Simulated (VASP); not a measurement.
# Si63Mo (a cell with a defect) in VASP: a series of runs

The runs below take Si63Mo (a cell with a defect) through single point, with PBE.

All numbers are computed with VASP 6.6.1; they aren't measurements. Logs are shortened: lines on timing, memory, paths and dates and some standing lists are left out, and cuts for length are marked.

## (1) The cell of the first run

The cell holds a defect, 64 atoms: a = 10.161 Å, b = 10.690 Å, c = 14.247 Å, α = 108.32°, β = 92.88°, γ = 109.83°.

## (2) Single point, PBE, collinear spin

INCAR

```
ALGO = Normal
EDIFF = 1E-7
ENCUT = 520
GGA = PE
ISIF = 2
ISMEAR = 0
ISPIN = 2
LASPH = T
LCHARG = T
LELF = T
LMAXMIX = 4
LORBIT = 11
LREAL = Auto
LVHAR = T
LWAVE = F
MAGMOM = 1.08 0 0 0 0 0 0 0 0 0 0 0 0 0 0 0 0 0 0 0 0.2 0 0 0 0 0 0 0.2 0 0 0 0 0.2 0 0 0 0 0 0 0 0 0 0 0 0 0 0 0 0 0 0 0 0 0 0.2 0 0 0 0 0 0 0 0 0
NBANDS = 175
NELM = 150
PREC = Accurate
SIGMA = 0.05
```

KPOINTS

```
k-points
0
Gamma
  1 1 1
```

POSCAR

```
Si63Mo
1.0
    6.6508880000      6.6508890000      3.8447710000
   -9.9763330000      3.3254440000      1.9223860000
    3.3254440000     -9.9763330000      9.6119280000
Mo Si
1 63
Direct
    0.1310462834      0.9743948654      0.9688325948
    0.3798302179      0.7052740086      0.7050109623
    0.1336711859      0.7079638383      0.2056303068
    0.6328528423      0.4538938142      0.4547453769
    0.8877102481      0.1997681581      0.2008151533
    0.3803345567      0.4506400449      0.9549836072
    0.6310289067      0.2049722144      0.7023961036
    0.1326545396      0.4542616422      0.4540439740
    0.3859005530      0.2018569108      0.2006675752
    0.1331059192      0.2047040030      0.7043758724
    0.8823557180      0.9534068425      0.4559310197
    0.6412356755      0.9538043034      0.9554549606
    0.8825701934      0.7051013929      0.7062532724
    0.3833663370      0.9549158939      0.4546155734
    0.6336995130      0.7014694944      0.2051818870
    0.8862554898      0.4568804402      0.9537463716
    0.1198352119      0.5539294356      0.0456529584
    0.3651661020      0.2915696855      0.7965178255
    0.6166036526      0.0455862620      0.5439000277
    0.1186605990      0.2953103802      0.2952143594
    0.3769553694      0.0434512925      0.0421996107
    0.1163194130      0.0452674013      0.5447948422
    0.8655277856      0.7925163998      0.2977287292
    0.6130512373      0.7943941665      0.7948217081
    0.8659645037      0.5452761914      0.5459933079
    0.3670869583      0.7958843416      0.2952100382
    0.6119835727      0.5383314055      0.0460521725
    0.1152402517      0.8031530631      0.8029812304
    0.3644820308      0.5456076068      0.5455349865
    0.8640097897      0.2995757955      0.7922265056
    0.6206898415      0.2950816365      0.2950459942
    0.8747719991      0.0398309300      0.0402497298
    0.0390346628      0.1494759243      0.9514089421
    0.2910808749      0.8840905816      0.7064552343
    0.5434654366      0.6332361618      0.4552350031
    0.0427987417      0.8861413856      0.2089529249
    0.2985367022      0.6341942524      0.9539687621
    0.0445417982      0.6342456698      0.4554989000
    0.7992348304      0.3809776275      0.2039587329
    0.5400691792      0.3832031127      0.7049594567
    0.7956628027      0.1333852816      0.4540196566
    0.2958724811      0.3825289770      0.2045533320
    0.5547163161      0.1333248438      0.9536061825
    0.0459068994      0.3859404767      0.7047309717
    0.2941978348      0.1337533732      0.4541704484
    0.7915336844      0.8823871439      0.7048955162
    0.5469145595      0.8827497218      0.2053364271
    0.7852057695      0.6275898012      0.9535470081
    0.2027397750      0.6188121854      0.7962131131
    0.4533192526      0.3658332957      0.5446176391
    0.7093958330      0.1143711736      0.2928201987
    0.2020423656      0.3723468364      0.0481021184
    0.4570989224      0.1137256493      0.7943914564
    0.2083121597      0.1167992032      0.2935351773
    0.9468984654      0.8535556553      0.0473777857
    0.7031384387      0.8651163190      0.5452186871
    0.9566531902      0.6140930014      0.2947527611
    0.4630888938      0.8638903469      0.0438525574
    0.7014646160      0.6144399978      0.7937237192
    0.2049766776      0.8663601532      0.5454170323
    0.4542588289      0.6150324448      0.2950025329
    0.9554510880      0.3654650517      0.5443238168
    0.7106312604      0.3651475105      0.0445284901
    0.9483413267      0.1173575658      0.7898499532
```

Potentials or basis: VASP PAW PBE potentials, release 64 (Mo_sv, Si).

Launch:

```console
> cat potpaw_PBE.64/Mo_sv/POTCAR potpaw_PBE.64/Si/POTCAR > POTCAR
> mpirun -np 1 vasp_gam > vasp.out
```

OUTCAR:

```text
EDIFF = 1E-7
   ENCUT = 520
   GGA = PE
   ISIF = 2
   ISMEAR = 0
   ISPIN = 2
   LASPH = T
   LORBIT = 11
   LREAL = Auto
   NELM = 150
   PREC = Accurate

 ion  position               nearest neighbor table
   1  0.131  0.974  0.969-  21 2.43  33 2.43  55 2.43  28 2.45  32 3.06
   2  0.380  0.705  0.705-  29 2.33  24 2.36  34 2.37  49 2.38
   3  0.134  0.708  0.206-  17 2.32  26 2.36  36 2.37  57 2.38
   4  0.633  0.454  0.455-  31 2.34  25 2.36  35 2.38  50 2.38
   5  0.888  0.200  0.201-  32 2.35  20 2.36  39 2.39  51 2.39
   6  0.380  0.451  0.955-  18 2.32  27 2.35  52 2.38  37 2.38
   7  0.631  0.205  0.702-  19 2.32  30 2.35  40 2.37  53 2.38
[... 22 lines left out ...]
  30  0.864  0.300  0.792-  16 2.33   7 2.35  44 2.37  64 2.37
  31  0.621  0.295  0.295-   4 2.34  39 2.38  51 2.39   9 2.39
  32  0.875  0.040  0.040-  12 2.34   5 2.35  33 2.36  55 2.37   1 3.06
  33  0.039  0.149  0.951-  64 2.31  52 2.31  32 2.36   1 2.43
  34  0.291  0.884  0.706-  60 2.34  53 2.34   2 2.37  28 2.40
  35  0.543  0.633  0.455-  61 2.34  56 2.34   4 2.38  29 2.38
  36  0.043  0.886  0.209-  55 2.33  54 2.34   3 2.37  23 2.38
  37  0.299  0.634  0.954-  49 2.34  58 2.34  17 2.37   6 2.38
  38  0.045  0.634  0.455-  57 2.33  60 2.35   8 2.38  25 2.39
[... 24 lines left out ...]
  63  0.711  0.365  0.045-  43 2.33  39 2.33  16 2.38  27 2.38
  64  0.948  0.117  0.790-  33 2.31  46 2.34  30 2.37  10 2.37

  LATTYP: Found a triclinic cell.
 ALAT       =    10.1612449887
 B/A-ratio  =     3.0241273988
 C/A-ratio  =     1.1803256044
 COS(alpha) =     0.0006103648
 COS(beta)  =     0.5449076326
 COS(gamma) =     0.7560318497

  Lattice vectors:

 A1 = (  -6.6508880000,  -6.6508890000,  -3.8447710000)
 A2 = ( -26.6035530000,  -0.0000010000, -15.3790840000)
 A3 = (   3.3254450000,  -9.9763330000,  -5.7671570000)

Analysis of symmetry for initial positions (statically):
=====================================================================
 Subroutine PRICEL returns:
 Original cell was already a primitive cell.

 Routine SETGRP: Setting up the symmetry group for a
 triclinic supercell.

 Subroutine GETGRP returns: Found  1 space group operations
 (whereof  1 operations were pure point group operations)
 out of a pool of  2 trial point group operations.

The static configuration has the point symmetry C_1 .

Analysis of symmetry for dynamics (positions and initial velocities):
=====================================================================
 Subroutine PRICEL returns:
 Original cell was already a primitive cell.

 Routine SETGRP: Setting up the symmetry group for a
 triclinic supercell.

 Subroutine GETGRP returns: Found  1 space group operations
 (whereof  1 operations were pure point group operations)
 out of a pool of  2 trial point group operations.

The dynamic configuration has the point symmetry C_1 .

Analysis of structural, dynamic, and magnetic symmetry:
=====================================================================
 Subroutine PRICEL returns:
 Original cell was already a primitive cell.

 Routine SETGRP: Setting up the symmetry group for a
 triclinic supercell.

 Subroutine GETGRP returns: Found  1 space group operations
 (whereof  1 operations were pure point group operations)
 out of a pool of  2 trial point group operations.

The overall configuration has the point symmetry C_1 .

 Subroutine INISYM returns: Found  1 space group operations
 (whereof  1 operations are pure point group operations),
 and found     1 'primitive' translations

----------------------------------------------------------------------------------------

                                     Primitive cell

  volume of cell :    1360.5667

  direct lattice vectors                    reciprocal lattice vectors
     6.650888000  6.650889000  3.844771000     0.037588962  0.075177924  0.065023377
    -9.976333000  3.325444000  1.922386000    -0.075177924  0.037588958  0.065023369
     3.325444000 -9.976333000  9.611928000     0.000000004 -0.037588961  0.065023374

  length of vectors
    10.161244989 10.690246295 14.246928013     0.106267069  0.106267063  0.075106386
[... 181 lines left out ...]
   EDIFF  = 0.1E-06   stopping-criterion for ELM
   LREAL  =      T    real-space projection
   EDIFFG = 0.1E-05   stopping-criterion for IOM
   NSW    =      0    number of steps for IOM
   IBRION =     -1    ionic relax: 0-MD 1-quasi-New 2-CG
   NFREE  =      0    steps in history (QN), initial steepest desc. (CG)
   ISIF   =      2    stress and relaxation
   ISYM   =      2    0-nonsym 1-usesym 2-fastsym
   POTIM  = 0.5000    time-step for ionic-motion
   TEBEG  =    0.0;   TEEND  =   0.0 temperature during run
   PSTRESS=    0.0 pullay stress
   NELECT =     266.0000    total number of electrons
   NUPDOWN=      -1.0000    fix difference up-down
   EMIN   =  10.00;   EMAX   =-10.00  energy-range for DOS
   EFERMI =   0.00;   METHOD = LEGACY
   ISMEAR =     0;   SIGMA  =   0.05  broadening in eV -4-tet -1-fermi 0-gaus
   EFERMI_NEDOS =   21; number of points for ismear=-14 and -15
   IALGO  =     38    algorithm
   IMIX   =      4    mixing-type and parameters
     AMIX     =   0.40;   BMIX     =  1.00
     AMIX_MAG =   1.60;   BMIX_MAG =  1.00
  volume/ion in A,a.u.               =      21.26       143.46
  Fermi-wavevector in a.u.,A,eV,Ry     =   0.950157  1.795537 12.283320  0.902799
  Thomas-Fermi vector in A             =   2.078508
   LORBIT       =     11    0 simple, 1 ext, 2 COOP (PROOUT), +10 PAW based schemes
   GGA     = PE    functional components
   LHFCALC =     F    Hartree Fock is set to
   AEXX    =    0.0000 exact exchange contribution
   IVDW    =     0    specifies the selected vdW correction
   LEPSILON=     F    determine dielectric tensor
   LRPA    =     F    only Hartree local field effects (RPA)
 spin polarized calculation
 Gauss-broadening in eV      SIGMA  =   0.05
  energy-cutoff  :      520.00
  volume of cell :     1360.57
 maximum number of plane-waves:     18321
 NGX is ok and might be reduce to    80

 number of electron     265.9999998 magnetization       1.9999774

 Free energy of the ion-electron system (eV)
  ---------------------------------------------------
  ext. energy  EPLUGINS =         0.00000000
  ---------------------------------------------------
  free energy    TOTEN  =      -342.45525001 eV

  energy without entropy =     -342.45525001  energy(sigma->0) =     -342.45525001

 E-fermi :   5.3729     XC(G=0):  -9.1220

 val. band max:        5.0219722513   @ k =   0.0000   0.0000   0.0000
 cond. band min:       5.8374745097   @ k =   0.0000   0.0000   0.0000
 fundamental gap:      0.8155022584
 Fermi energy:         5.3729194669

 spin component 1

 k-point     1 :       0.0000    0.0000    0.0000
  band No.  band energies     occupation
      1     -55.2367      1.00000
      2     -29.5398      1.00000
      3     -29.4217      1.00000
      4     -29.3950      1.00000
      5      -6.5472      1.00000
      6      -5.8924      1.00000
[... 137 lines left out ...]
    144       6.7845      0.00000
    145       6.8185      0.00000
 Fermi energy:         5.3729194669

 spin component 2

 k-point     1 :       0.0000    0.0000    0.0000
  band No.  band energies     occupation
      1     -54.3601      1.00000
      2     -28.5566      1.00000
      3     -28.4942      1.00000
      4     -28.3770      1.00000
      5      -6.5411      1.00000
      6      -5.8868      1.00000
[... 137 lines left out ...]
    144       6.8230      0.00000
    145       6.8390      0.00000
 [bands above 145 left out]

------------------------ aborting loop because EDIFF is reached ----------------------------------------

  FORCE on cell =-STRESS in cart. coord.  units (eV):
  Direction    XX          YY          ZZ          XY          YZ          ZX
  --------------------------------------------------------------------------------------
  -------------------------------------------------------------------------------------
  Total        8.4995752     12.5029728     18.3793114     -5.5550373     -3.4363872     -3.3557909
  in kB       10.0089370     14.7232615     21.6431253     -6.5415056     -4.0466238     -3.9517151
  external PRESSURE =      15.4584413 kB  Pullay stress =       0.0000000 kB

 VOLUME and BASIS-vectors are now :
 -----------------------------------------------------------------------------
  energy-cutoff  :      520.00
  volume of cell :     1360.57
      direct lattice vectors                 reciprocal lattice vectors
     6.650888000  6.650889000  3.844771000     0.037588962  0.075177924  0.065023377
    -9.976333000  3.325444000  1.922386000    -0.075177924  0.037588958  0.065023369
     3.325444000 -9.976333000  9.611928000     0.000000004 -0.037588961  0.065023374

 POSITION                                       TOTAL-FORCE (eV/Angst)
 -----------------------------------------------------------------------------------
     -5.62751     -5.55353     11.68936         0.010508     -0.002216      0.006666
     -2.16537     -2.16187      9.59268        -0.008719     -0.003062      0.003517
     -5.49004      1.19189      3.85142         0.012988     -0.005303      0.005559
      1.19307      1.18174      7.67671        -0.010752     -0.011520      0.005119
      4.57891      4.56498      5.72729         0.009038      0.003775      0.014235
      1.20957     -5.49909     11.50784        -0.001604      0.003118      0.015599
[... 56 lines left out ...]
      1.23157      5.49638      3.86217        -0.005018     -0.006675      0.006404
      7.76312     -1.18223     11.46374        -0.007245      0.006601     -0.003083
 -----------------------------------------------------------------------------------
    total drift:                               -0.008383     -0.000634     -0.001471

  FREE ENERGIE OF THE ION-ELECTRON SYSTEM (eV)
  ---------------------------------------------------
  free  energy   TOTEN  =      -342.4552500109 eV

  energy  without entropy=     -342.4552500109  energy(sigma->0) =     -342.45525001

 total charge

# of ion       s       p       d       tot
------------------------------------------
    1        2.357   6.082   4.116  12.555
    2        0.751   0.932   0.000   1.683
    3        0.752   0.935   0.000   1.687
    4        0.755   0.923   0.000   1.678
    5        0.750   0.922   0.000   1.672
    6        0.750   0.937   0.000   1.687
[... 56 lines left out ...]
   63        0.754   0.933   0.000   1.687
   64        0.758   0.931   0.000   1.689
--------------------------------------------------
tot         49.925  64.722   4.116 118.763

 magnetization (x)

# of ion       s       p       d       tot
------------------------------------------
    1        0.022   0.009   1.368   1.399
    2       -0.000   0.002   0.000   0.002
    3       -0.000  -0.001   0.000  -0.001
    4        0.001  -0.001   0.000   0.000
    5       -0.000  -0.000   0.000  -0.001
    6        0.000  -0.000   0.000   0.000
[... 56 lines left out ...]
   63        0.000   0.000   0.000   0.000
   64        0.002   0.007   0.000   0.010
--------------------------------------------------
tot          0.046   0.032   1.368   1.446
```

It took 25 min on 1 thread of AMD EPYC 7R43 (Zen 3), shared host; peak memory 1.6 GiB.

Results:

* Free energy: -342.4553 eV
* Pressure: 1.5 GPa
* Largest force: 0.043 eV/Å
* Band gap on the k mesh: 0.82 eV
* Net moment: 2.00 μB per cell
* Site moments: Mo +1.40; Si +0.00, -0.00, +0.01, +0.02, -0.02, -0.03 (each value once) μB
* Valence electrons inside the program's atomic spheres: Mo 12.55; Si 1.68, 1.69, 1.67, 1.72, 1.73 (each value once)

Forces in eV/Å, atoms in the order of the input:
```
Mo   0.011 -0.002  0.007
Si  -0.009 -0.003  0.004
Si   0.013 -0.005  0.006
Si  -0.011 -0.012  0.005
Si   0.009  0.004  0.014
Si  -0.002  0.003  0.016
Si   0.003  0.000  0.009
Si   0.004  0.006  0.010
Si  -0.022 -0.022  0.030
Si  -0.001  0.004  0.001
Si  -0.008  0.004  0.006
Si   0.005  0.009  0.006
Si  -0.007 -0.013 -0.002
Si   0.008 -0.001  0.008
Si  -0.005 -0.004  0.014
Si  -0.005  0.000  0.006
Si  -0.002 -0.001 -0.016
Si  -0.002  0.001 -0.003
Si  -0.003  0.005  0.003
Si   0.006  0.004  0.003
Si   0.002  0.017 -0.032
Si  -0.003  0.001 -0.007
Si   0.003 -0.005 -0.009
Si   0.008  0.010 -0.013
Si   0.002  0.002 -0.007
Si   0.001 -0.001 -0.009
Si   0.001  0.001 -0.010
Si  -0.008  0.003  0.007
Si   0.005  0.005 -0.003
Si   0.008 -0.001 -0.010
Si   0.008  0.001 -0.011
Si  -0.015  0.006 -0.012
Si   0.011 -0.026  0.007
Si   0.000 -0.002  0.004
Si   0.001  0.001  0.002
Si   0.015 -0.002  0.005
Si   0.005  0.002 -0.011
Si   0.004 -0.006 -0.001
Si   0.007 -0.001  0.000
Si  -0.002  0.002 -0.002
Si   0.002 -0.005  0.003
Si  -0.003  0.001 -0.013
Si   0.002 -0.016  0.006
Si  -0.001 -0.008  0.002
Si   0.010 -0.004  0.005
Si  -0.008  0.011  0.008
Si  -0.009  0.005 -0.001
Si  -0.002 -0.005  0.006
Si   0.005  0.004 -0.001
Si   0.002 -0.001 -0.006
Si  -0.001  0.001  0.003
Si  -0.001  0.011  0.005
Si   0.000  0.010 -0.004
Si   0.002 -0.005 -0.014
Si  -0.013  0.016 -0.007
Si  -0.002  0.001 -0.011
Si  -0.007  0.006 -0.001
Si   0.002 -0.009  0.002
Si   0.009 -0.004  0.003
Si  -0.002  0.000 -0.008
Si   0.000  0.006 -0.001
Si  -0.009  0.005  0.004
Si  -0.005 -0.007  0.006
Si  -0.007  0.007 -0.003
```

Levels at points of the mesh, in eV from the valence-band top:
Spin up:
```
           k point  band 130  band 131  band 132  band 133  band 134  band 135  band 136  band 137  band 138  band 139
(0.00, 0.00, 0.00)     -0.31     -0.20     -0.09     -0.05      0.00      1.16      1.18      1.21      1.25      1.35
```
Spin down:
| k point | band 128 | band 129 | band 130 | band 131 | band 132 | band 133 | band 134 | band 135 | band 136 | band 137 |
| --- | --- | --- | --- | --- | --- | --- | --- | --- | --- | --- |
| (0.00, 0.00, 0.00) | -0.38 | -0.34 | -0.26 | -0.17 | -0.07 | 0.82 | 0.87 | 1.19 | 1.25 | 1.32 |

Caveat: the k points lie up to 0.67 Å⁻¹ apart.

## (3) Single point, PBE, collinear spin

INCAR

```
SYSTEM = Si63Mo
  PREC = Accurate
  ENCUT = 520
  EDIFF = 1E-6
  ISMEAR = 0
  SIGMA = 0.05
  LREAL = Auto
  LASPH = .TRUE.
  NELM = 150
  ALGO = Normal
  ISIF = 2
  LWAVE = .FALSE.
  LCHARG = .FALSE.
  ISPIN = 2
  MAGMOM = 0.5 0 0 0 0 0 0 0 0 0 0 0 0 0 0 0 0 0 0 0 0.5 0 0 0 0 0 0 0.5 0 0 0 0 0.5 0 0 0 0 0 0 0 0 0 0 0 0 0 0 0 0 0 0 0 0 0 0.5 0 0 0 0 0 0 0 0 0
  LORBIT = 11
  LMAXMIX = 4
  GGA = PE
  NBANDS = 175
```

KPOINTS

```
Automatic mesh
0
G
  1 1 1
  0 0 0
```

POSCAR is that of step 2.

Potentials or basis: VASP PAW PBE potentials, release 64 (Mo_sv, Si).

Launch:

```console
> cat potpaw_PBE.64/Mo_sv/POTCAR potpaw_PBE.64/Si/POTCAR > POTCAR
> mpirun -np 1 vasp_gam > vasp.out
```

Wall time 43 min (1 thread of Intel Xeon 8259CL, shared host); peak memory 1.6 GiB.

Results (log left out):

| Item | Value |
| --- | --- |
| Free energy | -342.4553 eV |
| Pressure | 1.5 GPa |
| Largest force | 0.043 eV/Å |
| Band gap on the k mesh | 0.82 eV |
| Net moment | 2.00 μB per cell |
| Site moments | Mo +1.40; Si +0.00, -0.00, +0.01, +0.02, -0.02, -0.03 (each value once) μB |
| Valence electrons inside the program's atomic spheres | Mo 12.55; Si 1.68, 1.69, 1.67, 1.72, 1.73 (each value once) |

Forces on the atoms (eV/Å):
```
Mo   0.011 -0.002  0.007
Si  -0.009 -0.003  0.004
Si   0.013 -0.005  0.006
Si  -0.011 -0.012  0.005
Si   0.009  0.004  0.014
Si  -0.002  0.003  0.016
Si   0.003  0.000  0.009
Si   0.004  0.006  0.010
Si  -0.022 -0.022  0.030
Si  -0.001  0.004  0.001
Si  -0.008  0.004  0.006
Si   0.005  0.009  0.006
Si  -0.007 -0.013 -0.002
Si   0.008 -0.001  0.008
Si  -0.005 -0.004  0.014
Si  -0.005  0.000  0.006
Si  -0.002 -0.001 -0.016
Si  -0.002  0.001 -0.003
Si  -0.003  0.005  0.003
Si   0.006  0.004  0.003
Si   0.002  0.017 -0.032
Si  -0.003  0.001 -0.007
Si   0.003 -0.005 -0.009
Si   0.008  0.010 -0.013
Si   0.002  0.002 -0.007
Si   0.001 -0.001 -0.009
Si   0.001  0.001 -0.010
Si  -0.008  0.003  0.007
Si   0.005  0.005 -0.003
Si   0.008 -0.001 -0.010
Si   0.008  0.001 -0.011
Si  -0.015  0.006 -0.012
Si   0.011 -0.026  0.007
Si   0.000 -0.002  0.004
Si   0.001  0.001  0.002
Si   0.015 -0.002  0.005
Si   0.005  0.002 -0.011
Si   0.004 -0.006 -0.001
Si   0.007 -0.001  0.000
Si  -0.002  0.002 -0.002
Si   0.002 -0.005  0.003
Si  -0.003  0.001 -0.013
Si   0.002 -0.016  0.006
Si  -0.001 -0.008  0.002
Si   0.010 -0.004  0.005
Si  -0.008  0.011  0.008
Si  -0.009  0.005 -0.001
Si  -0.002 -0.005  0.006
Si   0.005  0.004 -0.001
Si   0.002 -0.001 -0.006
Si  -0.001  0.001  0.003
Si  -0.001  0.011  0.005
Si   0.000  0.010 -0.004
Si   0.002 -0.005 -0.014
Si  -0.013  0.016 -0.007
Si  -0.002  0.001 -0.011
Si  -0.007  0.006 -0.001
Si   0.002 -0.009  0.002
Si   0.009 -0.004  0.003
Si  -0.002  0.000 -0.008
Si   0.000  0.006 -0.001
Si  -0.009  0.005  0.004
Si  -0.005 -0.007  0.006
Si  -0.007  0.007 -0.003
```

Stress tensor (GPa, compression positive):
```
 1.00 -0.65 -0.40
-0.65  1.47 -0.40
-0.40 -0.40  2.16
```

Levels at points of the mesh, in eV from the valence-band top:
Spin up:
```
           k point  band 130  band 131  band 132  band 133  band 134  band 135  band 136  band 137  band 138  band 139
(0.00, 0.00, 0.00)     -0.31     -0.20     -0.09     -0.05      0.00      1.16      1.18      1.21      1.25      1.35
```
Spin down:
| k point | band 130 | band 131 | band 132 | band 133 | band 134 | band 135 |
| --- | --- | --- | --- | --- | --- | --- |
| (0.00, 0.00, 0.00) | -0.26 | -0.17 | -0.07 | 0.82 | 0.87 | 1.19 |

Caveat: the k points lie up to 0.67 Å⁻¹ apart.
